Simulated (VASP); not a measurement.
# CmSb (Fm-3m) in VASP: further runs, part 2 of 2

VASP 6.6.1.

### Step 4. Single point, PBEsol, collinear spin (30.29 Å³/atom)

This run uses another cell than the first one, of 30.29 Å³/atom.

INCAR

```
ALGO     = Normal         # electronic algorithm
EDIFF    = 1E-7           # SCF threshold, eV
ENCUT    = 520            # plane-wave cutoff, eV
GGA      = PS             # functional
ISIF     = 2              # what is computed and relaxed
ISMEAR   = 0              # smearing method
ISPIN    = 2              # spin polarisation
LASPH    = T              # aspherical terms in the spheres
LCHARG   = F              # write CHGCAR
LMAXMIX  = 6              # l up to which the mixer works
LORBIT   = 11             # projections on sites
LREAL    = F              # projectors in reciprocal space
LWAVE    = F              # write WAVECAR
MAGMOM   = 7.46 0         # initial moments
NBANDS   = 22             # bands
NELM     = 150            # most SCF steps
PREC     = Accurate       # precision mode
SIGMA    = 0.05           # smearing width, eV
```

KPOINTS

```
k-points
0
Gamma
  10 10 10
```

POSCAR

```
CmSb
1.0
    0.0000000000      3.1172186676      3.1172186676
    3.1172186676      0.0000000000      3.1172186676
    3.1172186676      3.1172186676      0.0000000000
Cm Sb
1 1
Direct
    0.5000000000      0.5000000000      0.5000000000
    0.0000000000      0.0000000000      0.0000000000
```

Potentials or basis: VASP PAW PBE potentials, release 64 (Cm, Sb).

Command:

```bash
cat potpaw_PBE.64/Cm/POTCAR potpaw_PBE.64/Sb/POTCAR > POTCAR
mpirun -np 1 vasp_std > vasp.out
```

OUTCAR:

```text
EDIFF = 1E-7
   ENCUT = 520
   GGA = PS
   ISIF = 2
   ISMEAR = 0
   ISPIN = 2
   LASPH = T
   LORBIT = 11
   LREAL = F
   NELM = 150
   PREC = Accurate

 ion  position               nearest neighbor table
   1  0.500  0.500  0.500-   2 3.12   2 3.12   2 3.12   2 3.12   2 3.12   2 3.12
   2  0.000  0.000  0.000-   1 3.12   1 3.12   1 3.12   1 3.12   1 3.12   1 3.12

  LATTYP: Found a face centered cubic cell.
 ALAT       =     6.2344373352

  Lattice vectors:

 A1 = (   0.0000000000,   3.1172186676,   3.1172186676)
 A2 = (   3.1172186676,   0.0000000000,   3.1172186676)
 A3 = (   3.1172186676,   3.1172186676,   0.0000000000)

Analysis of symmetry for initial positions (statically):
=====================================================================
 Subroutine PRICEL returns:
 Original cell was already a primitive cell.

 Routine SETGRP: Setting up the symmetry group for a
 face centered cubic supercell.

 Subroutine GETGRP returns: Found 48 space group operations
 (whereof 48 operations were pure point group operations)
 out of a pool of 48 trial point group operations.

The static configuration has the point symmetry O_h .

Analysis of symmetry for dynamics (positions and initial velocities):
=====================================================================
 Subroutine PRICEL returns:
 Original cell was already a primitive cell.

 Routine SETGRP: Setting up the symmetry group for a
 face centered cubic supercell.

 Subroutine GETGRP returns: Found 48 space group operations
 (whereof 48 operations were pure point group operations)
 out of a pool of 48 trial point group operations.

The dynamic configuration has the point symmetry O_h .

Analysis of structural, dynamic, and magnetic symmetry:
=====================================================================
 Subroutine PRICEL returns:
 Original cell was already a primitive cell.

 Routine SETGRP: Setting up the symmetry group for a
 face centered cubic supercell.

 Subroutine GETGRP returns: Found 48 space group operations
[... 144 lines left out ...]
 Free energy of the ion-electron system (eV)
  ---------------------------------------------------
  ext. energy  EPLUGINS =         0.00000000
  ---------------------------------------------------
  free energy    TOTEN  =       -24.55772145 eV

  energy without entropy =      -24.55731309  energy(sigma->0) =      -24.55751727

 E-fermi :   7.9492     XC(G=0): -10.3541

 val. band max:        7.8653984568   @ k =   0.5000   0.5000   0.0000
 cond. band min:       7.9866528499   @ k =   0.5000   0.4000   0.0000
 fundamental gap:      0.1212543931
 Fermi energy:         7.9491520130

 spin component 1

 k-point     1 :       0.0000    0.0000    0.0000
  band No.  band energies     occupation
      1     -44.1674      1.00000
      2     -13.9324      1.00000
      3     -13.9324      1.00000
      4     -13.9324      1.00000
      5      -2.1611      1.00000
      6       4.8617      1.00000
[... 589 lines left out ...]
     21      13.3774      0.00000
     22      17.0097      0.00000

 [... further k-points ...]

 spin component 2

 k-point     1 :       0.0000    0.0000    0.0000
  band No.  band energies     occupation
      1     -40.5224      1.00000
      2     -11.2707      1.00000
      3     -11.2707      1.00000
      4     -11.2707      1.00000
      5      -2.0596      1.00000
      6       7.4736      1.00000
[... 589 lines left out ...]
     21      14.3854      0.00000
     22      17.5972      0.00000

 [... further k-points ...]
[... 5 lines left out ...]
  --------------------------------------------------------------------------------------
  -------------------------------------------------------------------------------------
  Total       -0.4881020     -0.4881020     -0.4881020     -0.0000000     -0.0000000      0.0000000
  in kB      -12.9089036    -12.9089036    -12.9089036     -0.0000000     -0.0000000      0.0000000
  external PRESSURE =     -12.9089036 kB  Pullay stress =       0.0000000 kB

 VOLUME and BASIS-vectors are now :
 -----------------------------------------------------------------------------
  energy-cutoff  :      520.00
  volume of cell :       60.58
      direct lattice vectors                 reciprocal lattice vectors
     0.000000000  3.117218668  3.117218668    -0.160399399  0.160399399  0.160399399
     3.117218668  0.000000000  3.117218668     0.160399399 -0.160399399  0.160399399
     3.117218668  3.117218668  0.000000000     0.160399399  0.160399399 -0.160399399

 POSITION                                       TOTAL-FORCE (eV/Angst)
 -----------------------------------------------------------------------------------
      3.11722      3.11722      3.11722        -0.000000      0.000000      0.000000
      0.00000      0.00000      0.00000         0.000000     -0.000000     -0.000000
 -----------------------------------------------------------------------------------
    total drift:                                0.000000      0.000000      0.000000

  FREE ENERGIE OF THE ION-ELECTRON SYSTEM (eV)
  ---------------------------------------------------
  free  energy   TOTEN  =       -24.5577214505 eV

  energy  without entropy=      -24.5573130855  energy(sigma->0) =      -24.55751727

 total charge

# of ion       s       p       d       f       tot
--------------------------------------------------
    1        2.157   6.219   0.728   6.995  16.099
    2        1.122   1.432   0.017   0.000   2.571
--------------------------------------------------
tot          3.279   7.650   0.745   6.995  18.670

 magnetization (x)

# of ion       s       p       d       f       tot
--------------------------------------------------
    1        0.020  -0.106   0.158   6.664   6.736
    2       -0.011  -0.072   0.007   0.000  -0.077
--------------------------------------------------
tot          0.008  -0.179   0.165   6.664   6.659
```

stdout:

```text
POSCAR found type information on POSCAR CmSb
 POSCAR found :  2 types and       2 ions
 scaLAPACK will be used
 -----------------------------------------------------------------------------
|                                                                             |
|                                                                             |
|     You enforced a specific xc type in the INCAR file but a different       |
|     I HOPE YOU KNOW WHAT YOU ARE DOING!                                     |
|                                                                             |
 -----------------------------------------------------------------------------

 LDA part: xc-table for (Slater+PW92), standard interpolation
 POSCAR, INCAR and KPOINTS ok, starting setup
 FFT: planning ... GRIDC
 FFT: planning ... GRID_SOFT
 FFT: planning ... GRID
 WAVECAR not read
 entering main loop
```

Wall time 7 min (1 thread of Intel Xeon Platinum 8275CL at 3.00GHz (Skylake/Cascade Lake), shared host); peak memory 0.34 GiB.

What came out:

```
Free energy                                           : -24.5577 eV
Pressure                                              : -1.3 GPa
Band gap on the k mesh                                : zero (filled and empty bands overlap)
Net moment                                            : 6.98 μB per cell
Site moments                                          : Cm +6.74; Sb -0.08 μB
Valence electrons inside the program's atomic spheres : Cm 16.10; Sb 2.57
```

Levels at points of the mesh, in eV from the Fermi level:
Spin up:
| k point | band 13 | band 14 | band 15 | band 16 | band 17 | band 18 |
| --- | --- | --- | --- | --- | --- | --- |
| (0.00, 0.00, 0.00) | 0.77 | 0.77 | 0.77 | 1.31 | 1.31 | 1.31 |
| (0.50, 0.00, 0.00) | -2.68 | -2.14 | -2.14 | 3.01 | 3.03 | 3.03 |
| (0.50, 0.50, 0.00) | -2.47 | -0.93 | -0.08 | -0.08 | 1.84 | 2.70 |
Spin down:
| k point | band 5 | band 6 | band 7 | band 8 | band 9 | band 10 | band 11 | band 12 |
| --- | --- | --- | --- | --- | --- | --- | --- | --- |
| (0.00, 0.00, 0.00) | -10.01 | -0.48 | -0.48 | -0.48 | 0.74 | 1.12 | 1.12 | 1.12 |
| (0.50, 0.00, 0.00) | -8.15 | -4.37 | -1.79 | -1.79 | 0.68 | 0.83 | 0.83 | 1.01 |
| (0.50, 0.50, 0.00) | -8.89 | -2.14 | -0.85 | -0.85 | -0.24 | 0.89 | 0.91 | 0.96 |

Caveat: the magnetic or orbital state may not be the lowest; the PAW data sets were made with another functional, which shifts forces and pressure a little; spin-orbit coupling is left out, which moves the levels of the heavy elements.

### Step 5. Overview

| cell | gap on the mesh (eV) | pressure (GPa) | moment (μB) |
| --- | --- | --- | --- |
| a = 4.638 Å, angles 60.0°, 2 atoms | none | -7.6 | 7.00 |
| a = 4.484 Å, angles 60.0°, 2 atoms | none | -3.9 | 6.99 |
| a = 4.408 Å, angles 60.0°, 2 atoms | none | -1.3 | 6.98 |

Alike in all rows: task single point; level PBEsol; potentials or basis VASP PAW PBE potentials, release 64 (Cm, Sb); spin collinear; k mesh 10 × 10 × 10; cutoff (eV) 520; smearing gaussian 0.05 eV.

Caveats: the magnetic or orbital state may not be the lowest; the PAW data sets were made with another functional, which shifts forces and pressure a little; spin-orbit coupling is left out, which moves the levels of the heavy elements; the cell stands under tension (at least some runs).

Absolute energies hang on the potentials; compare differences alone.

The gap in the log of VASP goes by the Fermi energy; the results here count the filled bands.